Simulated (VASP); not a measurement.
# Si4N5 (a cell with a defect) in VASP: a series of runs, part 2 of 2

VASP 6.6.1. Earlier steps stand in the parts before.

### Step 3. Single point, PBE, collinear spin

File INCAR:

```
ALGO = Normal
EDIFF = 1E-6
ENCUT = 520
GGA = PE
GGA_COMPAT = F
ISIF = 2
ISMEAR = -1
ISPIN = 2
LASPH = T
LCHARG = F
LORBIT = 11
LREAL = F
LWAVE = F
MAGMOM = 0 0.05 0 0.07 0 0 0.01 0.01 0 0 0 0 0.03 0.04 0 0.03 0 0.02 0 0.01 0.01 0 0.01 0 0.02 0.04 0
NBANDS = 84
NELM = 200
NUPDOWN = 1.0
PREC = Accurate
SIGMA = 0.01
```

File KPOINTS:

```
k-points
0
Gamma
  1 1 1
```

File POSCAR:

```
Si4N5
1.0
    7.6639217100      0.0000000000      0.0000000000
   -3.8319608600      6.6371509000      0.0000000000
    0.0000000000      0.0000000000      5.8525451500
Si N
12 15
Direct
    0.2254492517      0.8220487458      0.3703463756
    0.4128756551      0.2179175553      0.1324339893
    0.8223879933      0.5965124314      0.1218651438
    0.1802558073      0.4103368162      0.3920443923
    0.5948555974      0.7746506035      0.3761260476
    0.7775569747      0.1769339392      0.1277733891
    0.2240307644      0.8195003537      0.8671723406
    0.4000719858      0.2292445616      0.5995509170
    0.8207229553      0.5962229019      0.6219070185
    0.1792404111      0.4019319334      0.8828985692
    0.5917180596      0.7706899743      0.8754376589
    0.7668349660      0.1785144108      0.6282319635
    0.3344460758      0.6700992751      0.3776019835
    0.6752298134      0.3355200354      0.1187914055
    0.9629691412      0.6704759389      0.3716630418
    0.2934211912      0.9569701869      0.1187521228
    0.6661160651      0.7032000476      0.1263916044
    0.0412072535      0.3233159671      0.1372559161
    0.7042481571      0.0368178593      0.3778246914
    0.3304766257      0.6642152421      0.8733925412
    0.6626215010      0.3364618458      0.6173359991
    0.9620224149      0.6713362828      0.8714867989
    0.2889852003      0.9641611059      0.6169341940
    0.6685111590      0.7065111428      0.6245361459
    0.3337111801      0.2951499973      0.8769294864
    0.0282933437      0.3341116190      0.6359803818
    0.7026296261      0.0343473458      0.8773993477
```

Potentials or basis: VASP PAW PBE potentials, release 64 (Si, N).

Command:

```sh
cat potpaw_PBE.64/Si/POTCAR potpaw_PBE.64/N/POTCAR > POTCAR
mpirun -np 1 vasp_gam > vasp.out
```

OUTCAR:

```text
EDIFF = 1E-6
   ENCUT = 520
   GGA = PE
   ISIF = 2
   ISMEAR = -1
   ISPIN = 2
   LASPH = T
   LORBIT = 11
   LREAL = F
   NELM = 200
   NUPDOWN = 1.0
   PREC = Accurate

 ion  position               nearest neighbor table
   1  0.225  0.822  0.370-  16 1.72  23 1.73  13 1.74  15 1.75   7 2.91   7 2.94   2 2.97   4 3.00
                             8 3.03   5 3.03   3 3.05   9 3.07
   2  0.413  0.218  0.132-  16 1.74  14 1.75  25 1.82   8 2.74   6 2.96   1 2.97   3 3.03   7 3.07
                             8 3.12  10 3.14
   3  0.822  0.597  0.122-  22 1.73  15 1.73  14 1.74  17 1.76   9 2.93   9 2.93   2 3.03   1 3.05
                            11 3.06   6 3.06   7 3.06   5 3.08
   4  0.180  0.410  0.392-  13 1.74  26 1.75  18 1.76  10 2.87   8 2.93  10 2.98   1 3.00   5 3.00
                            12 3.08   6 3.10
   5  0.595  0.775  0.376-  24 1.73  13 1.74  17 1.74  19 1.75  11 2.92  11 2.93   4 3.00   1 3.03
                             6 3.04   9 3.05  12 3.07   3 3.08
   6  0.778  0.177  0.128-  19 1.73  27 1.74  14 1.75  18 1.75  12 2.92  12 2.93   2 2.96  10 3.03
                             5 3.04   3 3.06  11 3.08   4 3.10
   7  0.224  0.820  0.867-  16 1.73  22 1.74  20 1.75  23 1.75   1 2.91   1 2.94  11 3.02   9 3.04
                            10 3.04   3 3.06   2 3.07   8 3.15
   8  0.400  0.229  0.600-  21 1.76  23 1.77  25 1.85   2 2.74   4 2.93   1 3.03  12 3.03   9 3.04
                            10 3.10   2 3.12   7 3.15
   9  0.821  0.596  0.622-  22 1.74  21 1.74  15 1.74  24 1.75   3 2.93   3 2.93  12 3.02   7 3.04
[... 8 lines left out ...]
  14  0.675  0.336  0.119-   3 1.74   6 1.75   2 1.75
  15  0.963  0.670  0.372-   3 1.73   9 1.74   1 1.75
  16  0.293  0.957  0.119-   1 1.72   7 1.73   2 1.74
  17  0.666  0.703  0.126-   5 1.74  11 1.74   3 1.76
  18  0.041  0.323  0.137-  10 1.75   6 1.75   4 1.76
  19  0.704  0.037  0.378-   6 1.73  12 1.74   5 1.75
  20  0.330  0.664  0.873-  11 1.74   7 1.75  10 1.75
  21  0.663  0.336  0.617-   9 1.74  12 1.75   8 1.76
  22  0.962  0.671  0.871-   3 1.73   9 1.74   7 1.74
  23  0.289  0.964  0.617-   1 1.73   7 1.75   8 1.77
  24  0.669  0.707  0.625-   5 1.73  11 1.74   9 1.75
  25  0.334  0.295  0.877-  10 1.74   2 1.82   8 1.85
  26  0.028  0.334  0.636-  12 1.75   4 1.75  10 1.76
  27  0.703  0.034  0.877-   6 1.74  12 1.75  11 1.76

  LATTYP: Found a hexagonal cell.
 ALAT       =     7.6639217100
 C/A-ratio  =     0.7636488695

  Lattice vectors:

 A1 = (   7.6639217100,   0.0000000000,   0.0000000000)
 A2 = (  -3.8319608600,   6.6371509000,   0.0000000000)
 A3 = (   0.0000000000,   0.0000000000,   5.8525451500)

Analysis of symmetry for initial positions (statically):
=====================================================================
 Subroutine PRICEL returns:
 Original cell was already a primitive cell.

 Routine SETGRP: Setting up the symmetry group for a
 hexagonal supercell.

 Subroutine GETGRP returns: Found  1 space group operations
 (whereof  1 operations were pure point group operations)
 out of a pool of 24 trial point group operations.

The static configuration has the point symmetry C_1 .

Analysis of symmetry for dynamics (positions and initial velocities):
=====================================================================
 Subroutine PRICEL returns:
 Original cell was already a primitive cell.

 Routine SETGRP: Setting up the symmetry group for a
 hexagonal supercell.

 Subroutine GETGRP returns: Found  1 space group operations
 (whereof  1 operations were pure point group operations)
 out of a pool of 24 trial point group operations.

The dynamic configuration has the point symmetry C_1 .

Analysis of structural, dynamic, and magnetic symmetry:
=====================================================================
 Subroutine PRICEL returns:
[... 156 lines left out ...]
  volume/ion in A,a.u.               =      11.03        74.41
  Fermi-wavevector in a.u.,A,eV,Ry     =   1.219319  2.304179 20.228311  1.486739
  Thomas-Fermi vector in A             =   2.354575
   LORBIT       =     11    0 simple, 1 ext, 2 COOP (PROOUT), +10 PAW based schemes
   GGA     = PE    functional components
   LHFCALC =     F    Hartree Fock is set to
   AEXX    =    0.0000 exact exchange contribution
   IVDW    =     0    specifies the selected vdW correction
   LEPSILON=     F    determine dielectric tensor
   LRPA    =     F    only Hartree local field effects (RPA)
 spin polarized calculation
  energy-cutoff  :      520.00
  volume of cell :      297.70
 maximum number of plane-waves:      3992
 NGX is ok and might be reduce to    60

 number of electron     123.0000000 magnetization       1.0000419

 Free energy of the ion-electron system (eV)
  ---------------------------------------------------
  ext. energy  EPLUGINS =         0.00000000
  ---------------------------------------------------
  free energy    TOTEN  =      -212.18979018 eV

  energy without entropy =     -212.18979018  energy(sigma->0) =     -212.18979018

 E-fermi :   6.5565     XC(G=0): -10.5718

 val. band max:        8.1500674297   @ k =   0.0000   0.0000   0.0000
 cond. band min:       9.1068906300   @ k =   0.0000   0.0000   0.0000
 fundamental gap:      0.9568232003
 Fermi energy:         8.3906790678

 spin component 1

 k-point     1 :       0.0000    0.0000    0.0000
  band No.  band energies     occupation
      1     -11.5739      1.00000
      2     -10.3188      1.00000
      3     -10.0607      1.00000
      4      -9.6168      1.00000
      5      -9.4693      1.00000
      6      -9.2543      1.00000
[... 65 lines left out ...]
     72      11.5080      0.00000
     73      11.7516      0.00000
 Fermi energy:         6.5564803710

 spin component 2

 k-point     1 :       0.0000    0.0000    0.0000
  band No.  band energies     occupation
      1     -11.5510      1.00000
      2     -10.2972      1.00000
      3     -10.0359      1.00000
      4      -9.5879      1.00000
      5      -9.4377      1.00000
      6      -9.2263      1.00000
[... 65 lines left out ...]
     72      11.5662      0.00000
     73      11.8815      0.00000
 [bands above 73 left out]

------------------------ aborting loop because EDIFF is reached ----------------------------------------

  FORCE on cell =-STRESS in cart. coord.  units (eV):
  Direction    XX          YY          ZZ          XY          YZ          ZX
  --------------------------------------------------------------------------------------
  -------------------------------------------------------------------------------------
  Total       -5.7921732     -2.8811940      9.7146760      0.4293948      1.6967041     -3.1896036
  in kB      -31.1727130    -15.5062066     52.2831060      2.3109465      9.1314376    -17.1660261
  external PRESSURE =       1.8680622 kB  Pullay stress =       0.0000000 kB

 VOLUME and BASIS-vectors are now :
 -----------------------------------------------------------------------------
  energy-cutoff  :      520.00
  volume of cell :      297.70
      direct lattice vectors                 reciprocal lattice vectors
     7.663921710  0.000000000  0.000000000     0.130481500  0.075333529  0.000000000
    -3.831960860  6.637150900  0.000000000     0.000000000  0.150667058  0.000000000
     0.000000000  0.000000000  5.852545150     0.000000000  0.000000000  0.170865833

 POSITION                                       TOTAL-FORCE (eV/Angst)
 -----------------------------------------------------------------------------------
     -1.42223      5.45606      2.16747         0.000707     -0.012175     -0.005382
      2.32920      1.44635      0.77508         0.017386     -0.011956     -0.029926
      4.01690      3.95914      0.71322         0.007269      0.002052      0.001949
     -0.19093      2.72347      2.29446        -0.036084      0.003675     -0.003210
      1.59050      5.14147      2.20129        -0.000778      0.009576      0.001764
      5.28113      1.17434      0.74780         0.002778     -0.003683      0.000569
[... 19 lines left out ...]
     -1.06346      2.21755      3.72210         0.004509     -0.002727      0.007238
      5.25328      0.22797      5.13502         0.001366      0.001408      0.001564
 -----------------------------------------------------------------------------------
    total drift:                                0.000394     -0.000042      0.000477

  FREE ENERGIE OF THE ION-ELECTRON SYSTEM (eV)
  ---------------------------------------------------
  free  energy   TOTEN  =      -212.1897901755 eV

  energy  without entropy=     -212.1897901755  energy(sigma->0) =     -212.18979018

 total charge

# of ion       s       p       d       tot
------------------------------------------
    1        0.667   0.979   0.000   1.646
    2        0.704   0.886   0.000   1.590
    3        0.663   0.965   0.000   1.628
    4        0.697   0.915   0.000   1.612
    5        0.664   0.966   0.000   1.630
    6        0.663   0.961   0.000   1.625
[... 19 lines left out ...]
   26        1.211   2.719   0.000   3.930
   27        1.202   2.739   0.000   3.941
--------------------------------------------------
tot         26.225  52.215   0.000  78.440

 magnetization (x)

# of ion       s       p       d       tot
------------------------------------------
    1        0.007   0.002   0.000   0.009
    2        0.020   0.072   0.000   0.092
    3        0.000   0.002   0.000   0.002
    4        0.050   0.090   0.000   0.141
    5        0.001  -0.000   0.000   0.000
    6       -0.000  -0.000   0.000  -0.000
[... 19 lines left out ...]
   26        0.006   0.029   0.000   0.035
   27        0.000  -0.000   0.000   0.000
--------------------------------------------------
tot          0.125   0.344   0.000   0.469
```

Run time: 2.6 min. Hardware: 1 thread of Intel Xeon 8481C, shared host; peak memory 0.51 GiB.

What came out:

| Item | Value |
| --- | --- |
| Free energy | -212.1898 eV |
| Pressure | 0.2 GPa |
| Largest force | 0.037 eV/Å |
| Net moment | 1.00 μB per cell |
| Site moments | Si +0.01, +0.09, +0.00, +0.14, -0.00, +0.02 (each value once); N +0.02, +0.04, -0.00, +0.03, +0.01, +0.00 (each value once) μB |
| Valence electrons inside the program's atomic spheres | Si 1.65, 1.59, 1.63, 1.61, 1.62, 1.53 (each value once); N 3.96, 3.95, 3.94, 3.92, 3.93, 3.84 (each value once) |

Forces in eV/Å, atoms in the order of the input:
```
Si   0.001 -0.012 -0.005
Si   0.017 -0.012 -0.030
Si   0.007  0.002  0.002
Si  -0.036  0.004 -0.003
Si  -0.001  0.010  0.002
Si   0.003 -0.004  0.001
Si  -0.006  0.007  0.006
Si   0.018 -0.015  0.019
Si   0.006  0.003 -0.003
Si  -0.005 -0.002 -0.003
Si   0.002  0.006 -0.001
Si   0.006 -0.002 -0.003
N    0.004  0.005  0.000
N    0.001  0.004  0.005
N    0.000  0.000  0.000
N   -0.003 -0.006  0.008
N    0.001  0.001 -0.001
N   -0.002  0.001  0.001
N   -0.002 -0.001  0.001
N   -0.008  0.004 -0.001
N    0.006  0.006 -0.001
N   -0.002  0.002 -0.001
N   -0.001 -0.005 -0.006
N    0.001 -0.003 -0.001
N   -0.013  0.008  0.006
N    0.005 -0.003  0.007
N    0.001  0.001  0.002
```

Caveat: the k points lie up to 1.07 Å⁻¹ apart, too coarse for converged energies, forces and pressures; the total moment is fixed, so each spin has its own Fermi level and the state may be an excited one.
